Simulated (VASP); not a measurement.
# HgTe (Pm) in VASP: notebook

The runs below take HgTe through single point, with PBE.

All numbers are computed with VASP 6.6.1; they aren't measurements. Logs are shortened: lines on timing, memory, paths and dates and some standing lists are left out, and cuts for length are marked.

### Step 1. The cell of the first run

The structure is monoclinic, space group Pm (No. 6). The conventional cell has a = 4.572 Å, b = 5.878 Å, c = 4.572 Å, α = 90.00°, β = 99.08°, γ = 90.00°. Within 3.8 Å of Hg (site symmetry m) lie 5 Te at 2.88 to 3.12 Å and 2 Hg at 3.76 Å. Hg (site symmetry m) has 5 Te at 3.00 to 3.05 Å and 2 Hg at 3.76 Å within 3.9 Å. Within 3.8 Å of Te (site symmetry m) lie 5 Hg at 2.88 to 3.12 Å. Te (site symmetry m) has 5 Hg at 3.00 to 3.05 Å within 3.9 Å.

### Step 2. Single point, PBE (atom 1 (Hg) moved -0.120 Å along Cartesian [1 0 0])

Contents of INCAR:

```
SYSTEM = HgTe
PREC = Accurate
ENCUT = 520
EDIFF = 1E-6
ISMEAR = 0
SIGMA = 0.15
LREAL = .False.
LASPH = .True.
NELM = 60
ALGO = Normal
ISIF = 2
LWAVE = .False.
LCHARG = .True.
GGA = PE
LELF = .True.
LVHAR = .True.
NBANDS = 26
```

Contents of KPOINTS:

```
Automatic mesh
0
Gamma
  10 10 8
  0 0 0
```

Contents of POSCAR:

```
HgTe
1.0
    2.9664296394     -3.4783879297      0.0000000000
    2.9664296394      3.4783879297      0.0000000000
    0.0000000000      0.0000000000      5.8781768394
Hg Te
2 2
Direct
    0.3117181608      0.6478291690      0.7500000000
    0.6680555041      0.3319444959      0.2500000000
    0.7707545029      0.2292454971      0.7500000000
    0.2292454971      0.7707545029      0.2500000000
```

Potentials or basis: VASP PAW PBE potentials, release 64 (Hg, Te).

Launch:

```sh
> cat potpaw_PBE.64/Hg/POTCAR potpaw_PBE.64/Te/POTCAR > POTCAR
> mpirun -np 1 vasp_std > vasp.out
```

OUTCAR:

```text
SYSTEM = HgTe
   PREC = Accurate
   ENCUT = 520
   EDIFF = 1E-6
   ISMEAR = 0
   LREAL = .False.
   LASPH = .True.
   NELM = 60
   ISIF = 2
   GGA = PE

 ion  position               nearest neighbor table
   1  0.312  0.648  0.750-   3 2.88   4 3.03   4 3.03   3 3.06   3 3.12   2 3.76   2 3.76
   2  0.668  0.332  0.250-   4 3.00   4 3.00   3 3.02   3 3.02   4 3.05   1 3.76   1 3.76
   3  0.771  0.229  0.750-   1 2.88   2 3.02   2 3.02   1 3.06   1 3.12
   4  0.229  0.771  0.250-   2 3.00   2 3.00   1 3.03   1 3.03   2 3.05

  LATTYP: Found a base centered orthorhombic cell.
 ALAT       =     5.9328592788
 B/A-ratio  =     1.1725839991
 C/A-ratio  =     0.9907831221

  Lattice vectors:

 A1 = (   2.9664296394,  -3.4783879297,   0.0000000000)
 A2 = (   2.9664296394,   3.4783879297,   0.0000000000)
 A3 = (   0.0000000000,   0.0000000000,   5.8781768394)

Analysis of symmetry for initial positions (statically):
=====================================================================
 Subroutine PRICEL returns:
 Original cell was already a primitive cell.

 Routine SETGRP: Setting up the symmetry group for a
 base centered orthorhombic supercell.

 Subroutine GETGRP returns: Found  2 space group operations
 (whereof  1 operations were pure point group operations)
 out of a pool of  8 trial point group operations.

The static configuration has the point symmetry C_1 .
 The point group associated with its full space group is C_1h.

Analysis of symmetry for dynamics (positions and initial velocities):
=====================================================================
 Subroutine PRICEL returns:
 Original cell was already a primitive cell.

 Routine SETGRP: Setting up the symmetry group for a
 base centered orthorhombic supercell.

 Subroutine GETGRP returns: Found  2 space group operations
 (whereof  1 operations were pure point group operations)
 out of a pool of  8 trial point group operations.

The dynamic configuration has the point symmetry C_1 .
 The point group associated with its full space group is C_1h.

 Subroutine INISYM returns: Found  2 space group operations
 (whereof  1 operations are pure point group operations),
 and found     1 'primitive' translations

----------------------------------------------------------------------------------------

                                     Primitive cell

  volume of cell :     121.3067

  direct lattice vectors                    reciprocal lattice vectors
     2.966429639 -3.478387930  0.000000000     0.168552793 -0.143744749  0.000000000
     2.966429639  3.478387930  0.000000000     0.168552793  0.143744749  0.000000000
     0.000000000  0.000000000  5.878176839     0.000000000  0.000000000  0.170120775

  length of vectors
     4.571530093  4.571530093  5.878176839     0.221523355  0.221523355  0.170120775

  position of ions in fractional coordinates (direct lattice)
     0.311718161  0.647829169  0.750000000
     0.668055504  0.331944496  0.250000000
     0.770754503  0.229245497  0.750000000
     0.229245497  0.770754503  0.250000000

  ion indices of the primitive-cell ions
   primitive index   ion index
                 1           1
                 2           2
                 3           3
                 4           4

----------------------------------------------------------------------------------------

 KPOINTS: Automatic mesh

Automatic generation of k-mesh.
 Grid dimensions read from file:
 generate k-points for:   10   10    8

 Generating k-lattice:

  Cartesian coordinates                     Fractional coordinates (reciprocal lattice)
     0.016855279 -0.014374475  0.000000000     0.100000000  0.000000000  0.000000000
     0.016855279  0.014374475  0.000000000     0.000000000  0.100000000  0.000000000
     0.000000000  0.000000000  0.021265097     0.000000000  0.000000000  0.125000000

  Length of vectors
     0.022152335  0.022152335  0.021265097

  Shift w.r.t. Gamma in fractional coordinates (k-lattice)
     0.000000000  0.000000000  0.000000000

 Subroutine IBZKPT returns following result:
 ===========================================

 Found    260 irreducible k-points:

 Following reciprocal coordinates:
            Coordinates               Weight
  0.000000  0.000000  0.000000      1.000000
  0.100000  0.000000  0.000000      2.000000
  0.000000  0.100000  0.000000      2.000000
  0.200000  0.000000  0.000000      2.000000
  0.000000  0.200000  0.000000      2.000000
  0.300000  0.000000  0.000000      2.000000
[... 16 lines left out ...]
 -0.300000  0.100000  0.000000      2.000000
  0.100000 -0.300000  0.000000      2.000000
 [... further k-points ...]
   k-points           NKPTS =    260   k-points in BZ     NKDIM =    260   number of bands    NBANDS=     26
   number of dos      NEDOS =    301   number of ions     NIONS =      4
   total plane-waves  NPLWV =  62208
   dimension x,y,z NGX =    36 NGY =   36 NGZ =   48
   dimension x,y,z NGXF=    72 NGYF=   72 NGZF=   96
   ions per type =               2   2
   NGX,Y,Z   is equivalent  to a cutoff of  13.09, 13.09, 13.58 a.u.
   NGXF,Y,Z  is equivalent  to a cutoff of  26.18, 26.18, 27.15 a.u.
 SYSTEM =  HgTe
   PREC   = accura    normal or accurate (medium, high low for compatibility)
   ISTART =      0    job   : 0-new  1-cont  2-samecut
   ICHARG =      2    charge: 1-file 2-atom 10-const
   ISPIN  =      1    spin polarized calculation?
   LNONCOLLINEAR =      F non collinear calculations
   LSORBIT =      F    spin-orbit coupling
   LASPH  =      T    aspherical Exc in radial PAW
   ENCUT  =  520.0 eV  38.22 Ry    6.18 a.u.   8.50  8.50 10.93*2*pi/ulx,y,z
   NELM   =     60;   NELMIN=  2; NELMDL= -5     # of ELM steps
   EDIFF  = 0.1E-05   stopping-criterion for ELM
   LREAL  =      F    real-space projection
   EDIFFG = 0.1E-04   stopping-criterion for IOM
   NSW    =      0    number of steps for IOM
   IBRION =     -1    ionic relax: 0-MD 1-quasi-New 2-CG
   NFREE  =      0    steps in history (QN), initial steepest desc. (CG)
   ISIF   =      2    stress and relaxation
   ISYM   =      2    0-nonsym 1-usesym 2-fastsym
   POTIM  = 0.5000    time-step for ionic-motion
   TEBEG  =    0.0;   TEEND  =   0.0 temperature during run
   PSTRESS=    0.0 pullay stress
   NELECT =      36.0000    total number of electrons
   NUPDOWN=      -1.0000    fix difference up-down
   EMIN   =  10.00;   EMAX   =-10.00  energy-range for DOS
   EFERMI =   0.00;   METHOD = LEGACY
   ISMEAR =     0;   SIGMA  =   0.15  broadening in eV -4-tet -1-fermi 0-gaus
   EFERMI_NEDOS =   21; number of points for ismear=-14 and -15
   IALGO  =     38    algorithm
   IMIX   =      4    mixing-type and parameters
     AMIX     =   0.40;   BMIX     =  1.00
     AMIX_MAG =   1.60;   BMIX_MAG =  1.00
  volume/ion in A,a.u.               =      30.33       204.65
  Fermi-wavevector in a.u.,A,eV,Ry     =   1.091979  2.063540 16.223819  1.192417
  Thomas-Fermi vector in A             =   2.228235
   LORBIT       =      0    0 simple, 1 ext, 2 COOP (PROOUT), +10 PAW based schemes
   GGA     = PE    functional components
   LHFCALC =     F    Hartree Fock is set to
   AEXX    =    0.0000 exact exchange contribution
   IVDW    =     0    specifies the selected vdW correction
   LEPSILON=     F    determine dielectric tensor
   LRPA    =     F    only Hartree local field effects (RPA)
 non-spin polarized calculation
 Gauss-broadening in eV      SIGMA  =   0.15
  energy-cutoff  :      520.00
  volume of cell :      121.31
 maximum number of plane-waves:      3294
 NGX is ok and might be reduce to    36
   NGX = 17   NGY = 17   NGZ = 21

 number of electron      35.9999999 magnetization

 Free energy of the ion-electron system (eV)
  ---------------------------------------------------
  ext. energy  EPLUGINS =         0.00000000
  ---------------------------------------------------
  free energy    TOTEN  =        -6.63028181 eV

  energy without entropy =       -6.61170824  energy(sigma->0) =       -6.62099502

 E-fermi :   3.7244     XC(G=0):  -9.5181

 val. band max:        3.7165898021   @ k =   0.4000   0.1000   0.3750
 cond. band min:       3.7274291840   @ k =  -0.4000   0.3000   0.1250
 fundamental gap:      0.0108393819
 Fermi energy:         3.7243629024

 k-point     1 :       0.0000    0.0000    0.0000
  band No.  band energies     occupation
      1      -8.0307      2.00000
      2      -6.9982      2.00000
      3      -3.0404      2.00000
      4      -2.9175      2.00000
      5      -2.9050      2.00000
      6      -2.8938      2.00000
[... 18 lines left out ...]
     25      10.7680      0.00000
     26      11.1255      0.00000

 k-point     2 :       0.1000    0.0000    0.0000
  band No.  band energies     occupation
      1      -7.9840      2.00000
      2      -6.9876      2.00000
      3      -3.0649      2.00000
      4      -2.9643      2.00000
      5      -2.9116      2.00000
      6      -2.8734      2.00000
[... 18 lines left out ...]
     25      10.6441      0.00000
     26      11.4557      0.00000

 k-point     3 :       0.0000    0.1000    0.0000
  band No.  band energies     occupation
      1      -7.9846      2.00000
      2      -6.9882      2.00000
      3      -3.0650      2.00000
      4      -2.9616      2.00000
      5      -2.9073      2.00000
      6      -2.8785      2.00000
[... 18 lines left out ...]
     25      10.8071      0.00000
     26      11.3408      0.00000

 k-point     4 :       0.2000    0.0000    0.0000
  band No.  band energies     occupation
      1      -7.8498      2.00000
      2      -6.9673      2.00000
      3      -3.1225      2.00000
      4      -3.0255      2.00000
      5      -2.9298      2.00000
      6      -2.8556      2.00000
[... 18 lines left out ...]
     25      10.7510      0.00000
     26      11.0992      0.00000
[... 496 lines left out ...]
      1      -7.4775      2.00000
      2      -7.0209      2.00000
      3      -3.1843      2.00000
      4      -3.0719      2.00000
      5      -2.9714      2.00000
      6      -2.9055      2.00000
[... 18 lines left out ...]
     25      10.3012      0.00000
     26      10.8796      0.00000

 k-point    23 :      -0.3000    0.1000    0.0000
  band No.  band energies     occupation
      1      -7.6909      2.00000
      2      -6.9750      2.00000
      3      -3.1258      2.00000
      4      -3.0023      2.00000
      5      -2.9407      2.00000
      6      -2.8819      2.00000
[... 18 lines left out ...]
     25      10.4477      0.00000
     26      11.0939      0.00000

 k-point    24 :       0.1000   -0.3000    0.0000
  band No.  band energies     occupation
      1      -7.6947      2.00000
      2      -6.9786      2.00000
      3      -3.1336      2.00000
      4      -3.0139      2.00000
      5      -2.9325      2.00000
      6      -2.8989      2.00000
[... 18 lines left out ...]
     25      10.4154      0.00000
     26      10.9575      0.00000

 [... further k-points ...]

------------------------ aborting loop because EDIFF is reached ----------------------------------------

  FORCE on cell =-STRESS in cart. coord.  units (eV):
  Direction    XX          YY          ZZ          XY          YZ          ZX
  --------------------------------------------------------------------------------------
  -------------------------------------------------------------------------------------
  Total        0.3977146      0.0088155      0.0797223     -0.1462603      0.0000000      0.0000000
  in kB        5.2528795      0.1164316      1.0529451     -1.9317557      0.0000000      0.0000000
  external PRESSURE =       2.1407520 kB  Pullay stress =       0.0000000 kB

 VOLUME and BASIS-vectors are now :
 -----------------------------------------------------------------------------
  energy-cutoff  :      520.00
  volume of cell :      121.31
      direct lattice vectors                 reciprocal lattice vectors
     2.966429639 -3.478387930  0.000000000     0.168552793 -0.143744749  0.000000000
     2.966429639  3.478387930  0.000000000     0.168552793  0.143744749  0.000000000
     0.000000000  0.000000000  5.878176839     0.000000000  0.000000000  0.170120775

 POSITION                                       TOTAL-FORCE (eV/Angst)
 -----------------------------------------------------------------------------------
      2.84643      1.16912      4.40863         0.327638     -0.025258      0.000000
      2.96643     -1.16912      1.46954         0.000010      0.003414      0.000000
      2.96643     -1.88358      4.40863        -0.353061      0.016059      0.000000
      2.96643      1.88358      1.46954         0.025412      0.005784      0.000000
 -----------------------------------------------------------------------------------
    total drift:                                0.000157      0.000087     -0.000000

  FREE ENERGIE OF THE ION-ELECTRON SYSTEM (eV)
  ---------------------------------------------------
  free  energy   TOTEN  =        -6.6302818059 eV

  energy  without entropy=       -6.6117082401  energy(sigma->0) =       -6.62099502
```

Wall time 8.8 min (1 thread of Intel Xeon 6975P-C, shared host); peak memory 0.78 GiB.

Results:

```
Free energy            : -6.6303 eV
Pressure               : 0.2 GPa
Largest force          : 0.353 eV/Å
Band gap on the k mesh : zero (band 18 reaches 4.25 eV, above the bottom of band 19 at 2.09 eV)
```

Forces on the atoms (eV/Å):
```
Hg   0.328 -0.025  0.000
Hg   0.000  0.003  0.000
Te  -0.353  0.016  0.000
Te   0.025  0.006  0.000
```

Stress tensor (GPa, compression positive):
```
 0.53 -0.19  0.00
-0.19  0.01  0.00
 0.00  0.00  0.11
```

Levels at points of the mesh, in eV from the Fermi level:
```
           k point  band 14  band 15  band 16  band 17  band 18  band 19  band 20  band 21  band 22  band 23
(0.00, 0.00, 0.00)    -2.71    -2.42    -2.22    -0.87    -0.47    -0.40    -0.08     4.19     5.48     6.48
(0.50, 0.00, 0.00)    -3.97    -2.36    -1.92    -0.67    -0.61     1.55     2.60     3.39     4.54     5.32
(0.00, 0.50, 0.00)    -3.87    -2.49    -1.82    -0.67    -0.61     1.54     2.63     3.25     4.47     5.20
(0.50, 0.50, 0.00)    -3.91    -2.24    -2.14    -1.83    -1.65    -1.63    -1.13     3.72     5.38     7.45
(0.00, 0.00, 0.50)    -3.48    -1.74    -1.73    -0.97    -0.96     1.47     1.48     4.85     4.91     5.20
(0.50, 0.00, 0.50)    -5.25    -0.82    -0.79     0.39     0.44     2.10     2.24     3.85     3.89     4.65
(0.00, 0.50, 0.50)    -5.21    -0.74    -0.73     0.45     0.45     2.01     2.13     3.81     3.87     4.57
(0.50, 0.50, 0.50)    -4.36    -2.85    -2.83    -2.77    -2.77     2.15     2.17     5.39     5.40     6.64
```

Caveat: the cell differs from its parent crystal (atom 1 (Hg) moved -0.120 Å along Cartesian [1 0 0]); spin-orbit coupling is left out, which moves the levels of the heavy elements.

### Step 3. Single point, PBE (atom 1 (Hg) moved +0.080 Å along Cartesian [1 0 0])

Contents of INCAR:

```
SYSTEM = HgTe
PREC = Accurate
ENCUT = 520
EDIFF = 1E-7
ISMEAR = 0
SIGMA = 0.15
LREAL = .FALSE.
LASPH = .TRUE.
NELM = 60
ALGO = Normal
ISIF = 2
LWAVE = .FALSE.
LCHARG = .FALSE.
GGA = PE
NBANDS = 26
```

Contents of KPOINTS:

```
regular mesh
0
G
  10 10 8
  0 0 0
```

Changes to POSCAR since step 2:

```diff
@@ -8,3 +8,3 @@
 Direct
-    0.3117181608      0.6478291690      0.7500000000
+    0.3454287193      0.6815397275      0.7500000000
     0.6680555041      0.3319444959      0.2500000000
```

Potentials or basis: VASP PAW PBE potentials, release 64 (Hg, Te).

Launch:

```sh
> cat potpaw_PBE.64/Hg/POTCAR potpaw_PBE.64/Te/POTCAR > POTCAR
> mpirun -np 1 vasp_std > vasp.out
```

Run time: 11 min. Hardware: 1 thread of Intel Xeon 6975P-C, shared host; peak memory 0.78 GiB.

The run converged. Its results:

| Item | Value |
| --- | --- |
| Free energy | -6.6410 eV |
| Pressure | 0.2 GPa |
| Largest force | 0.229 eV/Å |
| Band gap on the k mesh | zero (band 18 reaches 4.25 eV, above the bottom of band 19 at 2.06 eV) |

Forces on the atoms (eV/Å):
```
Hg  -0.212 -0.011  0.000
Hg   0.000  0.002  0.000
Te   0.229  0.002  0.000
Te  -0.017  0.008  0.000
```

Stress tensor (GPa, compression positive):
```
0.31 0.13 0.00
0.13 0.05 0.00
0.00 0.00 0.12
```

Levels at points of the mesh, in eV from the Fermi level:
```csv
k point,band 15,band 16,band 17,band 18,band 19,band 20,band 21,band 22
"(0.00, 0.00, 0.00)",-2.45,-2.23,-0.87,-0.48,-0.41,-0.08,4.21,5.47
"(0.50, 0.00, 0.00)",-2.47,-1.84,-0.66,-0.61,1.54,2.63,3.28,4.48
"(0.00, 0.50, 0.00)",-2.39,-1.91,-0.66,-0.61,1.54,2.60,3.37,4.52
"(0.50, 0.50, 0.00)",-2.24,-2.14,-1.81,-1.67,-1.66,-1.14,3.72,5.38
"(0.00, 0.00, 0.50)",-1.73,-1.73,-0.97,-0.97,1.47,1.47,4.89,4.92
"(0.50, 0.00, 0.50)",-0.75,-0.74,0.45,0.46,2.04,2.12,3.82,3.86
"(0.00, 0.50, 0.50)",-0.80,-0.78,0.42,0.44,2.11,2.20,3.85,3.87
"(0.50, 0.50, 0.50)",-2.85,-2.84,-2.77,-2.77,2.16,2.16,5.40,5.40
```

Caveat: the cell differs from its parent crystal (atom 1 (Hg) moved +0.080 Å along Cartesian [1 0 0]); spin-orbit coupling is left out, which moves the levels of the heavy elements.
